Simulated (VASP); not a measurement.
# PbS (Fm-3m) in VASP: single point with PBE

Aim: the single point of PbS with PBE.

All numbers are computed with VASP 6.6.1; they aren't measurements. Logs are shortened: lines on timing, memory, paths and dates and some standing lists are left out, and cuts for length are marked.

### Step 1. The cell of the first run

The structure is cubic, space group Fm-3m (No. 225). Conventional cell: a = 5.931 Å, b = 5.931 Å, c = 5.931 Å, α = 90.00°, β = 90.00°, γ = 90.00°. Within 3.9 Å of Pb (site symmetry m-3m) lie 6 S at 2.97 Å. Within 3.9 Å of S (site symmetry m-3m) lie 6 Pb at 2.97 Å.

### Step 2. Single point, PBE

INCAR reads:

```
SYSTEM = PbS
PREC = Accurate ; ENCUT = 500
EDIFF = 1E-6 ; ISMEAR = 1
SIGMA = 0.05 ; LREAL = .FALSE.
LASPH = .TRUE. ; NELM = 120
ALGO = Normal ; ISIF = 2
LWAVE = .FALSE. ; LCHARG = .FALSE.
GGA = PE ; NBANDS = 17
GGA_COMPAT = .FALSE.
```

KPOINTS reads:

```
regular mesh
0
G
  5 5 5
  0 0 0
```

POSCAR reads:

```
PbS
1.0
    0.0000000000      2.9657500000      2.9657500000
    2.9657500000      0.0000000000      2.9657500000
    2.9657500000      2.9657500000      0.0000000000
Pb S
1 1
Direct
    0.0000000000      0.0000000000      0.0000000000
    0.5000000000      0.5000000000      0.5000000000
```

Potentials or basis: VASP PAW PBE potentials, release 64 (Pb_d, S).

On the command line:

```bash
$ cat potpaw_PBE.64/Pb_d/POTCAR potpaw_PBE.64/S/POTCAR > POTCAR
$ mpirun -np 1 vasp_std > vasp.out
```

OUTCAR:

```text
SYSTEM = PbS
   PREC = Accurate
   ENCUT = 500
   EDIFF = 1E-6
   ISMEAR = 1
   LREAL = .FALSE.
   LASPH = .TRUE.
   NELM = 120
   ISIF = 2
   GGA = PE

 ion  position               nearest neighbor table
   1  0.000  0.000  0.000-   2 2.97   2 2.97   2 2.97   2 2.97   2 2.97   2 2.97
   2  0.500  0.500  0.500-   1 2.97   1 2.97   1 2.97   1 2.97   1 2.97   1 2.97

  LATTYP: Found a face centered cubic cell.
 ALAT       =     5.9315000000

  Lattice vectors:

 A1 = (   0.0000000000,   2.9657500000,   2.9657500000)
 A2 = (   2.9657500000,   0.0000000000,   2.9657500000)
 A3 = (   2.9657500000,   2.9657500000,   0.0000000000)

Analysis of symmetry for initial positions (statically):
=====================================================================
 Subroutine PRICEL returns:
 Original cell was already a primitive cell.

 Routine SETGRP: Setting up the symmetry group for a
 face centered cubic supercell.

 Subroutine GETGRP returns: Found 48 space group operations
 (whereof 48 operations were pure point group operations)
 out of a pool of 48 trial point group operations.

The static configuration has the point symmetry O_h .

Analysis of symmetry for dynamics (positions and initial velocities):
=====================================================================
 Subroutine PRICEL returns:
 Original cell was already a primitive cell.

 Routine SETGRP: Setting up the symmetry group for a
 face centered cubic supercell.

 Subroutine GETGRP returns: Found 48 space group operations
 (whereof 48 operations were pure point group operations)
 out of a pool of 48 trial point group operations.

The dynamic configuration has the point symmetry O_h .

 Subroutine INISYM returns: Found 48 space group operations
 (whereof 48 operations are pure point group operations),
 and found     1 'primitive' translations

----------------------------------------------------------------------------------------

                                     Primitive cell

  volume of cell :      52.1715

  direct lattice vectors                    reciprocal lattice vectors
     0.000000000  2.965750000  2.965750000    -0.168591419  0.168591419  0.168591419
     2.965750000  0.000000000  2.965750000     0.168591419 -0.168591419  0.168591419
     2.965750000  2.965750000  0.000000000     0.168591419  0.168591419 -0.168591419

  length of vectors
     4.194203873  4.194203873  4.194203873     0.292008903  0.292008903  0.292008903

  position of ions in fractional coordinates (direct lattice)
     0.000000000  0.000000000  0.000000000
     0.500000000  0.500000000  0.500000000

  ion indices of the primitive-cell ions
   primitive index   ion index
                 1           1
                 2           2

----------------------------------------------------------------------------------------

 KPOINTS: regular mesh

Automatic generation of k-mesh.
 Grid dimensions read from file:
 generate k-points for:    5    5    5

 Generating k-lattice:

  Cartesian coordinates                     Fractional coordinates (reciprocal lattice)
    -0.033718284  0.033718284  0.033718284     0.200000000  0.000000000  0.000000000
     0.033718284 -0.033718284  0.033718284     0.000000000  0.200000000  0.000000000
     0.033718284  0.033718284 -0.033718284     0.000000000  0.000000000  0.200000000

  Length of vectors
     0.058401781  0.058401781  0.058401781

  Shift w.r.t. Gamma in fractional coordinates (k-lattice)
     0.000000000  0.000000000  0.000000000

 Subroutine IBZKPT returns following result:
 ===========================================

 Found     10 irreducible k-points:

 Following reciprocal coordinates:
            Coordinates               Weight
  0.000000  0.000000  0.000000      1.000000
  0.200000  0.000000  0.000000      8.000000
  0.400000  0.000000  0.000000      8.000000
  0.200000  0.200000  0.000000      6.000000
  0.400000  0.200000  0.000000     24.000000
 -0.400000  0.200000  0.000000     24.000000
 -0.200000  0.200000  0.000000     12.000000
  0.400000  0.400000  0.000000      6.000000
 -0.400000  0.400000  0.000000     12.000000
 -0.400000  0.400000  0.200000     24.000000
   k-points           NKPTS =     10   k-points in BZ     NKDIM =     10   number of bands    NBANDS=     17
   number of dos      NEDOS =    301   number of ions     NIONS =      2
   total plane-waves  NPLWV =  32768
   dimension x,y,z NGX =    32 NGY =   32 NGZ =   32
   dimension x,y,z NGXF=    64 NGYF=   64 NGZF=   64
   ions per type =               1   1
   NGX,Y,Z   is equivalent  to a cutoff of  12.68, 12.68, 12.68 a.u.
   NGXF,Y,Z  is equivalent  to a cutoff of  25.37, 25.37, 25.37 a.u.
 SYSTEM =  PbS
   PREC   = accura    normal or accurate (medium, high low for compatibility)
   ISTART =      0    job   : 0-new  1-cont  2-samecut
   ICHARG =      2    charge: 1-file 2-atom 10-const
   ISPIN  =      1    spin polarized calculation?
   LNONCOLLINEAR =      F non collinear calculations
   LSORBIT =      F    spin-orbit coupling
   LASPH  =      T    aspherical Exc in radial PAW
   ENCUT  =  500.0 eV  36.75 Ry    6.06 a.u.   7.65  7.65  7.65*2*pi/ulx,y,z
   NELM   =    120;   NELMIN=  2; NELMDL= -5     # of ELM steps
   EDIFF  = 0.1E-05   stopping-criterion for ELM
   LREAL  =      F    real-space projection
   EDIFFG = 0.1E-04   stopping-criterion for IOM
   NSW    =      0    number of steps for IOM
   IBRION =     -1    ionic relax: 0-MD 1-quasi-New 2-CG
   NFREE  =      0    steps in history (QN), initial steepest desc. (CG)
   ISIF   =      2    stress and relaxation
   ISYM   =      2    0-nonsym 1-usesym 2-fastsym
   POTIM  = 0.5000    time-step for ionic-motion
   TEBEG  =    0.0;   TEEND  =   0.0 temperature during run
   PSTRESS=    0.0 pullay stress
   NELECT =      20.0000    total number of electrons
   NUPDOWN=      -1.0000    fix difference up-down
   EMIN   =  10.00;   EMAX   =-10.00  energy-range for DOS
   EFERMI =   0.00;   METHOD = LEGACY
   ISMEAR =     1;   SIGMA  =   0.05  broadening in eV -4-tet -1-fermi 0-gaus
   EFERMI_NEDOS =   21; number of points for ismear=-14 and -15
   IALGO  =     38    algorithm
   IMIX   =      4    mixing-type and parameters
     AMIX     =   0.40;   BMIX     =  1.00
     AMIX_MAG =   1.60;   BMIX_MAG =  1.00
  volume/ion in A,a.u.               =      26.09       176.04
  Fermi-wavevector in a.u.,A,eV,Ry     =   1.189251  2.247359 19.242973  1.414319
  Thomas-Fermi vector in A             =   2.325363
   LORBIT       =      0    0 simple, 1 ext, 2 COOP (PROOUT), +10 PAW based schemes
   GGA     = PE    functional components
   LHFCALC =     F    Hartree Fock is set to
   AEXX    =    0.0000 exact exchange contribution
   IVDW    =     0    specifies the selected vdW correction
   LEPSILON=     F    determine dielectric tensor
   LRPA    =     F    only Hartree local field effects (RPA)
 non-spin polarized calculation
 Methfessel and Paxton  Order N= 1 SIGMA  =   0.05
  energy-cutoff  :      500.00
  volume of cell :       52.17
 maximum number of plane-waves:      1363
   NGX = 15   NGY = 15   NGZ = 15

 number of electron      19.9999998 magnetization

 Free energy of the ion-electron system (eV)
  ---------------------------------------------------
  ext. energy  EPLUGINS =         0.00000000
  ---------------------------------------------------
  free energy    TOTEN  =        -8.76836409 eV

  energy without entropy =       -8.76854971  energy(sigma->0) =       -8.76842596

 E-fermi :   5.4580     XC(G=0):  -9.6869

 val. band max:        5.4159284176   @ k =   0.4000   0.0000   0.0000
 cond. band min:       6.7188219202   @ k =   0.4000   0.0000   0.0000
 fundamental gap:      1.3028935026
 Fermi energy:         5.4580213954

 k-point     1 :       0.0000    0.0000    0.0000
  band No.  band energies     occupation
      1     -11.0085      2.00000
      2     -11.0085      2.00000
      3     -11.0085      2.00000
      4     -10.9924      2.00000
      5     -10.9924      2.00000
      6      -7.7831      2.00000
[... 9 lines left out ...]
     16      12.5484      0.00000
     17      14.4748      0.00000

 k-point     2 :       0.2000    0.0000    0.0000
  band No.  band energies     occupation
      1     -11.0080      2.00000
      2     -11.0080      2.00000
      3     -11.0069      2.00000
      4     -10.9877      2.00000
      5     -10.9877      2.00000
      6      -7.4521      2.00000
[... 9 lines left out ...]
     16      13.3776      0.00000
     17      16.8783      0.00000

 k-point     3 :       0.4000    0.0000    0.0000
  band No.  band energies     occupation
      1     -11.0234      2.00000
      2     -11.0234      2.00000
      3     -11.0054      2.00000
      4     -10.9637      2.00000
      5     -10.9637      2.00000
      6      -6.7176      2.00000
[... 9 lines left out ...]
     16      15.2578      0.00000
     17      17.2792      0.00000

 k-point     4 :       0.2000    0.2000    0.0000
  band No.  band energies     occupation
      1     -11.0281      2.00000
      2     -11.0172      2.00000
      3     -10.9881      2.00000
      4     -10.9881      2.00000
      5     -10.9835      2.00000
      6      -7.3301      2.00000
[... 9 lines left out ...]
     16      14.9236      0.00000
     17      15.3933      0.00000

 k-point     5 :       0.4000    0.2000    0.0000
  band No.  band energies     occupation
      1     -11.0601      2.00000
      2     -11.0128      2.00000
      3     -10.9968      2.00000
      4     -10.9744      2.00000
      5     -10.9601      2.00000
      6      -6.6985      2.00000
[... 9 lines left out ...]
     16      16.2239      0.00000
     17      17.3236      0.00000

 k-point     6 :      -0.4000    0.2000    0.0000
  band No.  band energies     occupation
      1     -11.0549      2.00000
      2     -11.0096      2.00000
      3     -10.9954      2.00000
      4     -10.9755      2.00000
      5     -10.9624      2.00000
      6      -6.3664      2.00000
[... 9 lines left out ...]
     16      15.2633      0.00000
     17      17.5698      0.00000

 k-point     7 :      -0.2000    0.2000    0.0000
  band No.  band energies     occupation
      1     -11.0229      2.00000
      2     -11.0100      2.00000
      3     -11.0019      2.00000
      4     -10.9860      2.00000
      5     -10.9740      2.00000
      6      -6.9578      2.00000
[... 9 lines left out ...]
     16      15.7064      0.00000
     17      16.0809      0.00000

 k-point     8 :       0.4000    0.4000    0.0000
  band No.  band energies     occupation
      1     -11.1265      2.00000
      2     -11.0314      2.00000
      3     -10.9691      2.00000
      4     -10.9536      2.00000
      5     -10.9536      2.00000
      6      -6.3286      2.00000
[... 9 lines left out ...]
     16      17.6313      0.00000
     17      17.9206      0.00000

 k-point     9 :      -0.4000    0.4000    0.0000
  band No.  band energies     occupation
      1     -11.1200      2.00000
      2     -11.0190      2.00000
      3     -10.9793      2.00000
      4     -10.9591      2.00000
      5     -10.9528      2.00000
      6      -6.1055      2.00000
[... 9 lines left out ...]
     16      17.1568      0.00000
     17      18.2628      0.00000

 k-point    10 :      -0.4000    0.4000    0.2000
  band No.  band energies     occupation
      1     -11.0910      2.00000
      2     -11.0040      2.00000
      3     -10.9954      2.00000
      4     -10.9742      2.00000
      5     -10.9540      2.00000
      6      -6.2149      2.00000
[... 9 lines left out ...]
     16      17.3919      0.00000
     17      17.4987      0.00000

------------------------ aborting loop because EDIFF is reached ----------------------------------------

  FORCE on cell =-STRESS in cart. coord.  units (eV):
  Direction    XX          YY          ZZ          XY          YZ          ZX
  --------------------------------------------------------------------------------------
  -------------------------------------------------------------------------------------
  Total        0.6350113      0.6350113      0.6350113      0.0000000      0.0000000      0.0000000
  in kB       19.5010702     19.5010702     19.5010702      0.0000000      0.0000000      0.0000000
  external PRESSURE =      19.5010702 kB  Pullay stress =       0.0000000 kB

 VOLUME and BASIS-vectors are now :
 -----------------------------------------------------------------------------
  energy-cutoff  :      500.00
  volume of cell :       52.17
      direct lattice vectors                 reciprocal lattice vectors
     0.000000000  2.965750000  2.965750000    -0.168591419  0.168591419  0.168591419
     2.965750000  0.000000000  2.965750000     0.168591419 -0.168591419  0.168591419
     2.965750000  2.965750000  0.000000000     0.168591419  0.168591419 -0.168591419

 POSITION                                       TOTAL-FORCE (eV/Angst)
 -----------------------------------------------------------------------------------
      0.00000      0.00000      0.00000        -0.000000     -0.000000      0.000000
      2.96575      2.96575      2.96575         0.000000      0.000000     -0.000000
 -----------------------------------------------------------------------------------
    total drift:                                0.000000     -0.000000     -0.000000

  FREE ENERGIE OF THE ION-ELECTRON SYSTEM (eV)
  ---------------------------------------------------
  free  energy   TOTEN  =        -8.7683640890 eV

  energy  without entropy=       -8.7685497125  energy(sigma->0) =       -8.76842596
```

It took 17 s on 1 thread of Intel Xeon Platinum 8259CL at 2.50GHz (Skylake/Cascade Lake), shared host; peak memory 0.17 GiB.

What came out:

```
Free energy : -8.7684 eV
Pressure    : 2.0 GPa
```

Caveat: this odd mesh misses L, so gap, dielectric constants and Born charges aren't listed; spin-orbit coupling is left out, which moves the levels of the heavy elements.
